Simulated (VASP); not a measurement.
# TiO2 (P4_2/mnm) in VASP: further runs

Runs on TiO2. Level: PBE. Tasks: electric field gradients.

Everything below comes from runs of VASP 6.6.1. Logs are shortened: lines on timing, memory, paths and dates and some standing lists are left out, and cuts for length are marked.

### Step 1. The cell of the first run

Symmetry: P4_2/mnm, No. 136, tetragonal system. Conventional cell: a = 4.548 Å, b = 4.548 Å, c = 2.959 Å, α = 90.00°, β = 90.00°, γ = 90.00°. Within 2.6 Å of Ti (site symmetry mmm) lie 6 O at 1.94 to 1.97 Å. Within 2.6 Å of O (site symmetry m2m) lie 3 Ti at 1.94 to 1.97 Å and 1 O at 2.50 Å.

### Step 2. Electric field gradients, PBE (equal xx and yy strain of -1 %)

INCAR reads:

```
SYSTEM = TiO2
PREC = Accurate
ENCUT = 520
EDIFF = 1E-8
ISMEAR = -1
SIGMA = 0.05
LREAL = .False.
LASPH = .True.
NELM = 60
ALGO = Normal
ISIF = 2
LWAVE = .False.
LCHARG = .False.
GGA = PE
LEFG = .True.
NBANDS = 33
```

KPOINTS reads:

```
regular mesh
0
Gamma
  7 7 10
  0 0 0
```

POSCAR reads:

```
TiO2
1.0
    4.5480600000      0.0000000000      0.0000000000
    0.0000000000      4.5480600000      0.0000000000
    0.0000000000      0.0000000000      2.9590000000
Ti O
2 4
Direct
    0.0000000000      0.0000000000      0.0000000000
    0.5000000000      0.5000000000      0.5000000000
    0.3060000000      0.3060000000      0.0000000000
    0.1940000000      0.8060000000      0.5000000000
    0.6940000000      0.6940000000      0.0000000000
    0.8060000000      0.1940000000      0.5000000000
```

Potentials or basis: VASP PAW PBE potentials, release 64 (Ti_sv, O).

On the command line:

```
$ cat potpaw_PBE.64/Ti_sv/POTCAR potpaw_PBE.64/O/POTCAR > POTCAR
$ mpirun -np 1 vasp_std > vasp.out
```

OUTCAR:

```text
SYSTEM = TiO2
   PREC = Accurate
   ENCUT = 520
   EDIFF = 1E-8
   ISMEAR = -1
   LREAL = .False.
   LASPH = .True.
   NELM = 60
   ISIF = 2
   GGA = PE

 ion  position               nearest neighbor table
   1  0.000  0.000  0.000-   4 1.94   6 1.94   4 1.94   6 1.94   5 1.97   3 1.97
   2  0.500  0.500  0.500-   3 1.94   5 1.94   3 1.94   5 1.94   4 1.97   6 1.97
   3  0.306  0.306  0.000-   2 1.94   2 1.94   1 1.97
   4  0.194  0.806  0.500-   1 1.94   1 1.94   2 1.97
   5  0.694  0.694  0.000-   2 1.94   2 1.94   1 1.97
   6  0.806  0.194  0.500-   1 1.94   1 1.94   2 1.97

  LATTYP: Found a simple tetragonal cell.
 ALAT       =     4.5480600000
 C/A-ratio  =     0.6506070720

  Lattice vectors:

 A1 = (   4.5480600000,   0.0000000000,   0.0000000000)
 A2 = (   0.0000000000,   4.5480600000,   0.0000000000)
 A3 = (   0.0000000000,   0.0000000000,   2.9590000000)

Analysis of symmetry for initial positions (statically):
=====================================================================
 Subroutine PRICEL returns:
 Original cell was already a primitive cell.

 Routine SETGRP: Setting up the symmetry group for a
 simple tetragonal supercell.

 Subroutine GETGRP returns: Found 16 space group operations
 (whereof  8 operations were pure point group operations)
 out of a pool of 16 trial point group operations.

The static configuration has the point symmetry D_2h.
 The point group associated with its full space group is D_4h.

Analysis of symmetry for dynamics (positions and initial velocities):
=====================================================================
 Subroutine PRICEL returns:
 Original cell was already a primitive cell.

 Routine SETGRP: Setting up the symmetry group for a
 simple tetragonal supercell.

 Subroutine GETGRP returns: Found 16 space group operations
 (whereof  8 operations were pure point group operations)
 out of a pool of 16 trial point group operations.

The dynamic configuration has the point symmetry D_2h.
 The point group associated with its full space group is D_4h.

 Subroutine INISYM returns: Found 16 space group operations
 (whereof  8 operations are pure point group operations),
 and found     1 'primitive' translations
[... 156 lines left out ...]
 Fermi energy:         6.0057538941

 k-point     1 :       0.0000    0.0000    0.0000
  band No.  band energies     occupation
      1     -51.7893      2.00000
      2     -51.7699      2.00000
      3     -28.1190      2.00000
      4     -28.1190      2.00000
      5     -27.9368      2.00000
      6     -27.9368      2.00000
[... 853 lines left out ...]
     32      10.6162      0.00000
     33      11.5321      0.00000

 [... further k-points ...]

------------------------ aborting loop because EDIFF is reached ----------------------------------------

  FORCE on cell =-STRESS in cart. coord.  units (eV):
  Direction    XX          YY          ZZ          XY          YZ          ZX
  --------------------------------------------------------------------------------------
  -------------------------------------------------------------------------------------
  Total        4.4010404      4.4010404      3.6911433      0.0000000      0.0000000      0.0000000
  in kB      115.2042754    115.2042754     96.6215846      0.0000000      0.0000000      0.0000000
  external PRESSURE =     109.0100452 kB  Pullay stress =       0.0000000 kB

 VOLUME and BASIS-vectors are now :
 -----------------------------------------------------------------------------
  energy-cutoff  :      520.00
  volume of cell :       61.21
      direct lattice vectors                 reciprocal lattice vectors
     4.548060000  0.000000000  0.000000000     0.219873968  0.000000000  0.000000000
     0.000000000  4.548060000  0.000000000     0.000000000  0.219873968  0.000000000
     0.000000000  0.000000000  2.959000000     0.000000000  0.000000000  0.337952011

 POSITION                                       TOTAL-FORCE (eV/Angst)
 -----------------------------------------------------------------------------------
      0.00000      0.00000      0.00000         0.000000      0.000000      0.000000
      2.27403      2.27403      1.47950         0.000000      0.000000      0.000000
      1.39171      1.39171      0.00000        -0.251004     -0.251004      0.000000
      0.88232      3.66574      1.47950         0.251004     -0.251004      0.000000
      3.15635      3.15635      0.00000         0.251004      0.251004      0.000000
      3.66574      0.88232      1.47950        -0.251004      0.251004      0.000000
 -----------------------------------------------------------------------------------
    total drift:                               -0.000000      0.000000      0.000000

  FREE ENERGIE OF THE ION-ELECTRON SYSTEM (eV)
  ---------------------------------------------------
  free  energy   TOTEN  =       -53.5695099894 eV

  energy  without entropy=      -53.5695099892  energy(sigma->0) =      -53.56950999

 Electric field gradients (V/A^2)
---------------------------------------------------------------------
 ion       V_xx      V_yy      V_zz      V_xy      V_xz      V_yz
---------------------------------------------------------------------
   1      12.363    12.363   -24.725     1.259     0.000     0.000
   2      12.363    12.363   -24.725    -1.259     0.000    -0.000
   3       0.383     0.383    -0.765    20.021     0.000     0.000
   4       0.383     0.383    -0.765   -20.021    -0.000    -0.000
   5       0.383     0.383    -0.765    20.021    -0.000    -0.000
   6       0.383     0.383    -0.765   -20.021     0.000     0.000
---------------------------------------------------------------------

 Electric field gradients after diagonalization (V/A^2)
 (convention: |V_zz| > |V_xx| > |V_yy|)
----------------------------------------------------------------------
 ion       V_xx      V_yy      V_zz     asymmetry (V_yy - V_xx)/ V_zz
----------------------------------------------------------------------
   1      13.622    11.103   -24.725       0.102
   2      13.622    11.103   -24.725       0.102
   3     -19.639    -0.765    20.404       0.925
   4     -19.639    -0.765    20.404       0.925
   5     -19.639    -0.765    20.404       0.925
   6     -19.639    -0.765    20.404       0.925
----------------------------------------------------------------------

           NMR quadrupolar parameters

 Cq : quadrupolar parameter    Cq=e*Q*V_zz/h
 eta: asymmetry parameters     (V_yy - V_xx)/ V_zz
 Q  : nuclear electric quadrupole moment in mb (millibarn)
----------------------------------------------------------------------
 ion       Cq(MHz)       eta       Q (mb)
----------------------------------------------------------------------
   1      -0.060       0.102       1.000
   2      -0.060       0.102       1.000
   3       0.049       0.925       1.000
   4       0.049       0.925       1.000
   5       0.049       0.925       1.000
   6       0.049       0.925       1.000
----------------------------------------------------------------------
```

OSZICAR:

```text
N       E                     dE             d eps       ncg     rms          rms(c)
DAV:   1     0.649322595356E+03    0.64932E+03   -0.24390E+04  3960   0.172E+03
DAV:   2     0.226168428037E+02   -0.62671E+03   -0.57956E+03  4343   0.512E+02
DAV:   3    -0.661909601035E+02   -0.88808E+02   -0.87194E+02  5282   0.188E+02
[... 10 lines left out ...]
DAV:  14    -0.535695154347E+02   -0.25165E-05   -0.48534E-05  4850   0.611E-02    0.217E-02
DAV:  15    -0.535695095008E+02    0.59338E-05   -0.15138E-05  5976   0.400E-02    0.256E-03
DAV:  16    -0.535695100980E+02   -0.59714E-06   -0.20313E-06  4586   0.100E-02    0.299E-03
DAV:  17    -0.535695100178E+02    0.80187E-07   -0.32759E-07  5088   0.757E-03    0.898E-04
DAV:  18    -0.535695099844E+02    0.33390E-07   -0.25271E-08  4163   0.121E-03    0.497E-04
DAV:  19    -0.535695099894E+02   -0.50059E-08   -0.13670E-08  2789   0.784E-04
   1 F= -.53569510E+02 E0= -.53569510E+02  d E =-.219460E-09
```

Run time: 3.1 min. Hardware: 1 thread of AMD EPYC 7R43 (Zen 3), shared host; peak memory 0.2 GiB.

What came out:

```
Free energy                             : -53.5695 eV
Pressure                                : 10.9 GPa
Largest force                           : 0.355 eV/Å
Band gap on the k mesh                  : 1.94 eV
Largest electric field gradient by atom : Ti -24.7; O +20.4 V/Å²
```

Forces in eV/Å, atoms in the order of the input:
```
Ti   0.000  0.000  0.000
Ti   0.000  0.000  0.000
O   -0.251 -0.251  0.000
O    0.251 -0.251  0.000
O    0.251  0.251  0.000
O   -0.251  0.251  0.000
```

Electric field gradients, principal values (V/Å²):
```
atom   least   middle  greatest (by size)
1 Ti  11.103   13.622             -24.725
2 Ti  11.103   13.622             -24.725
 3 O  -0.765  -19.639              20.404
 4 O  -0.765  -19.639              20.404
 5 O  -0.765  -19.639              20.404
 6 O  -0.765  -19.639              20.404
```

Caveat: the cell differs from its parent crystal (equal xx and yy strain of -1 %); the cell stands under pressure; without QUAD_EFG the Cq values of the log hold for a quadrupole moment of 1 mb, not for the nuclei. A k mesh can miss the band edges.

### Step 3. Electric field gradients, PBE (10.20 Å³/atom)

INCAR reads:

```
ALGO = Normal ; EDIFF = 1E-8
ENCUT = 520 ; GGA = PE
ISIF = 2 ; ISMEAR = -1
LASPH = True ; LCHARG = False
LEFG = True ; LREAL = False
LWAVE = False ; NBANDS = 33
NELM = 80 ; PREC = Accurate
SIGMA = 0.05
```

KPOINTS reads:

```
k-points
0
Gamma
  7 7 10
```

Changes to POSCAR since step 2:

```diff
@@ -2,5 +2,5 @@
 1.0
-    4.5480600000      0.0000000000      0.0000000000
-    0.0000000000      4.5480600000      0.0000000000
-    0.0000000000      0.0000000000      2.9590000000
+    4.5631668562      0.0000000000      0.0000000000
+    0.0000000000      4.5631668562      0.0000000000
+    0.0000000000      0.0000000000      2.9391403412
 Ti O
```

Potentials or basis: VASP PAW PBE potentials, release 64 (Ti_sv, O).

On the command line:

```
$ cat potpaw_PBE.64/Ti_sv/POTCAR potpaw_PBE.64/O/POTCAR > POTCAR
$ mpirun -np 1 vasp_std > vasp.out
```

OUTCAR:

```text
EDIFF = 1E-8
   ENCUT = 520
   GGA = PE
   ISIF = 2
   ISMEAR = -1
   LASPH = True
   LREAL = False
   NELM = 80
   PREC = Accurate

 ion  position               nearest neighbor table
   1  0.000  0.000  0.000-   4 1.93   6 1.93   4 1.93   6 1.93   5 1.97   3 1.97
   2  0.500  0.500  0.500-   3 1.93   5 1.93   3 1.93   5 1.93   4 1.97   6 1.97
   3  0.306  0.306  0.000-   2 1.93   2 1.93   1 1.97
   4  0.194  0.806  0.500-   1 1.93   1 1.93   2 1.97
   5  0.694  0.694  0.000-   2 1.93   2 1.93   1 1.97
   6  0.806  0.194  0.500-   1 1.93   1 1.93   2 1.97

  LATTYP: Found a simple tetragonal cell.
 ALAT       =     4.5631668562
 C/A-ratio  =     0.6441010013

  Lattice vectors:

 A1 = (   4.5631668562,   0.0000000000,   0.0000000000)
 A2 = (   0.0000000000,   4.5631668562,   0.0000000000)
 A3 = (   0.0000000000,   0.0000000000,   2.9391403412)

Analysis of symmetry for initial positions (statically):
=====================================================================
 Subroutine PRICEL returns:
 Original cell was already a primitive cell.

 Routine SETGRP: Setting up the symmetry group for a
 simple tetragonal supercell.

 Subroutine GETGRP returns: Found 16 space group operations
 (whereof  8 operations were pure point group operations)
 out of a pool of 16 trial point group operations.

The static configuration has the point symmetry D_2h.
 The point group associated with its full space group is D_4h.

Analysis of symmetry for dynamics (positions and initial velocities):
=====================================================================
 Subroutine PRICEL returns:
 Original cell was already a primitive cell.

 Routine SETGRP: Setting up the symmetry group for a
 simple tetragonal supercell.

 Subroutine GETGRP returns: Found 16 space group operations
 (whereof  8 operations were pure point group operations)
 out of a pool of 16 trial point group operations.

The dynamic configuration has the point symmetry D_2h.
 The point group associated with its full space group is D_4h.

 Subroutine INISYM returns: Found 16 space group operations
 (whereof  8 operations are pure point group operations),
 and found     1 'primitive' translations

----------------------------------------------------------------------------------------

                                     Primitive cell

  volume of cell :      61.2002

  direct lattice vectors                    reciprocal lattice vectors
     4.563166856  0.000000000  0.000000000     0.219146052  0.000000000  0.000000000
     0.000000000  4.563166856  0.000000000     0.000000000  0.219146052  0.000000000
     0.000000000  0.000000000  2.939140341     0.000000000  0.000000000  0.340235540

  length of vectors
     4.563166856  4.563166856  2.939140341     0.219146052  0.219146052  0.340235540

  position of ions in fractional coordinates (direct lattice)
     0.000000000  0.000000000  0.000000000
     0.500000000  0.500000000  0.500000000
     0.306000000  0.306000000  0.000000000
     0.194000000  0.806000000  0.500000000
     0.694000000  0.694000000  0.000000000
[... 100 lines left out ...]
   IMIX   =      4    mixing-type and parameters
     AMIX     =   0.40;   BMIX     =  1.00
     AMIX_MAG =   1.60;   BMIX_MAG =  1.00
  volume/ion in A,a.u.               =      10.20        68.83
  Fermi-wavevector in a.u.,A,eV,Ry     =   1.509747  2.853009 31.012258  2.279337
  Thomas-Fermi vector in A             =   2.620028
   LORBIT       =      0    0 simple, 1 ext, 2 COOP (PROOUT), +10 PAW based schemes
   GGA     = PE    functional components
   LHFCALC =     F    Hartree Fock is set to
   AEXX    =    0.0000 exact exchange contribution
   IVDW    =     0    specifies the selected vdW correction
   LEPSILON=     F    determine dielectric tensor
   LRPA    =     F    only Hartree local field effects (RPA)
 non-spin polarized calculation
  energy-cutoff  :      520.00
  volume of cell :       61.20
 maximum number of plane-waves:      1669
 NGX is ok and might be reduce to    36

 number of electron      48.0000013 magnetization

 Free energy of the ion-electron system (eV)
  ---------------------------------------------------
  ext. energy  EPLUGINS =         0.00000000
  ---------------------------------------------------
  free energy    TOTEN  =       -53.57022628 eV

  energy without entropy =      -53.57022628  energy(sigma->0) =      -53.57022628

 E-fermi :   6.0082     XC(G=0): -11.5162

 val. band max:        5.0347194144   @ k =   0.0000   0.0000   0.0000
 cond. band min:       6.9934707025   @ k =   0.0000   0.0000   0.0000
 fundamental gap:      1.9587512881
 Fermi energy:         6.0082261707

 k-point     1 :       0.0000    0.0000    0.0000
  band No.  band energies     occupation
      1     -51.7835      2.00000
      2     -51.7645      2.00000
      3     -28.1144      2.00000
      4     -28.1144      2.00000
      5     -27.9319      2.00000
      6     -27.9319      2.00000
[... 853 lines left out ...]
     32      10.6265      0.00000
     33      11.5472      0.00000

 [... further k-points ...]
[... 5 lines left out ...]
  --------------------------------------------------------------------------------------
  -------------------------------------------------------------------------------------
  Total        4.2347682      4.2347682      4.6062394     -0.0000000      0.0000000      0.0000000
  in kB      110.8631467    110.8631467    120.5879913     -0.0000000      0.0000000      0.0000000
  external PRESSURE =     114.1047616 kB  Pullay stress =       0.0000000 kB

 VOLUME and BASIS-vectors are now :
 -----------------------------------------------------------------------------
  energy-cutoff  :      520.00
  volume of cell :       61.20
      direct lattice vectors                 reciprocal lattice vectors
     4.563166856  0.000000000  0.000000000     0.219146052  0.000000000  0.000000000
     0.000000000  4.563166856  0.000000000     0.000000000  0.219146052  0.000000000
     0.000000000  0.000000000  2.939140341     0.000000000  0.000000000  0.340235540

 POSITION                                       TOTAL-FORCE (eV/Angst)
 -----------------------------------------------------------------------------------
      0.00000      0.00000      0.00000         0.000000      0.000000      0.000000
      2.28158      2.28158      1.46957         0.000000      0.000000      0.000000
      1.39633      1.39633      0.00000        -0.267189     -0.267189      0.000000
      0.88525      3.67791      1.46957         0.267189     -0.267189      0.000000
      3.16684      3.16684      0.00000         0.267189      0.267189      0.000000
      3.67791      0.88525      1.46957        -0.267189      0.267189      0.000000
 -----------------------------------------------------------------------------------
    total drift:                               -0.000000      0.000000      0.000000

  FREE ENERGIE OF THE ION-ELECTRON SYSTEM (eV)
  ---------------------------------------------------
  free  energy   TOTEN  =       -53.5702262821 eV

  energy  without entropy=      -53.5702262819  energy(sigma->0) =      -53.57022628

 Electric field gradients (V/A^2)
---------------------------------------------------------------------
 ion       V_xx      V_yy      V_zz      V_xy      V_xz      V_yz
---------------------------------------------------------------------
   1      13.194    13.194   -26.388     7.056     0.000     0.000
   2      13.194    13.194   -26.388    -7.056    -0.000     0.000
   3       1.160     1.160    -2.320    20.100     0.000     0.000
   4       1.160     1.160    -2.320   -20.100    -0.000    -0.000
   5       1.160     1.160    -2.320    20.100    -0.000    -0.000
   6       1.160     1.160    -2.320   -20.100     0.000     0.000
---------------------------------------------------------------------

 Electric field gradients after diagonalization (V/A^2)
 (convention: |V_zz| > |V_xx| > |V_yy|)
----------------------------------------------------------------------
 ion       V_xx      V_yy      V_zz     asymmetry (V_yy - V_xx)/ V_zz
----------------------------------------------------------------------
   1      20.250     6.138   -26.388       0.535
   2      20.250     6.138   -26.388       0.535
   3     -18.940    -2.320    21.260       0.782
   4     -18.940    -2.320    21.260       0.782
   5     -18.940    -2.320    21.260       0.782
   6     -18.940    -2.320    21.260       0.782
----------------------------------------------------------------------

           NMR quadrupolar parameters

 Cq : quadrupolar parameter    Cq=e*Q*V_zz/h
 eta: asymmetry parameters     (V_yy - V_xx)/ V_zz
 Q  : nuclear electric quadrupole moment in mb (millibarn)
----------------------------------------------------------------------
 ion       Cq(MHz)       eta       Q (mb)
----------------------------------------------------------------------
   1      -0.064       0.535       1.000
   2      -0.064       0.535       1.000
   3       0.051       0.782       1.000
   4       0.051       0.782       1.000
   5       0.051       0.782       1.000
   6       0.051       0.782       1.000
----------------------------------------------------------------------
```

stdout:

```text
POSCAR found type information on POSCAR TiO
 POSCAR found :  2 types and       6 ions
 scaLAPACK will be used
 LDA part: xc-table for (Slater+PW92), standard interpolation
 POSCAR, INCAR and KPOINTS ok, starting setup
 FFT: planning ... GRIDC
 FFT: planning ... GRID_SOFT
 FFT: planning ... GRID
 WAVECAR not read
 entering main loop
ion   1

ion   2

ion   3

ion   4

ion   5

ion   6
```

Wall time 3 min (1 thread of Oxide Virtual Turin-like, shared host); peak memory 0.2 GiB.

Results:

* Free energy: -53.5702 eV
* Pressure: 11.4 GPa
* Largest force: 0.378 eV/Å
* Band gap on the k mesh: 1.96 eV
* Largest electric field gradient by atom: Ti -26.4; O +21.3 V/Å²

Forces on the atoms (eV/Å):
```
Ti   0.000  0.000  0.000
Ti   0.000  0.000  0.000
O   -0.267 -0.267  0.000
O    0.267 -0.267  0.000
O    0.267  0.267  0.000
O   -0.267  0.267  0.000
```

Electric field gradients, principal values (V/Å²):
```csv
atom,least,middle,greatest (by size)
1 Ti,6.138,20.250,-26.388
2 Ti,6.138,20.250,-26.388
3 O,-2.320,-18.940,21.260
4 O,-2.320,-18.940,21.260
5 O,-2.320,-18.940,21.260
6 O,-2.320,-18.940,21.260
```

Caveat: the cell stands under pressure; without QUAD_EFG the Cq values of the log hold for a quadrupole moment of 1 mb, not for the nuclei. A k mesh can miss the band edges.

[end of part 1 of 2]
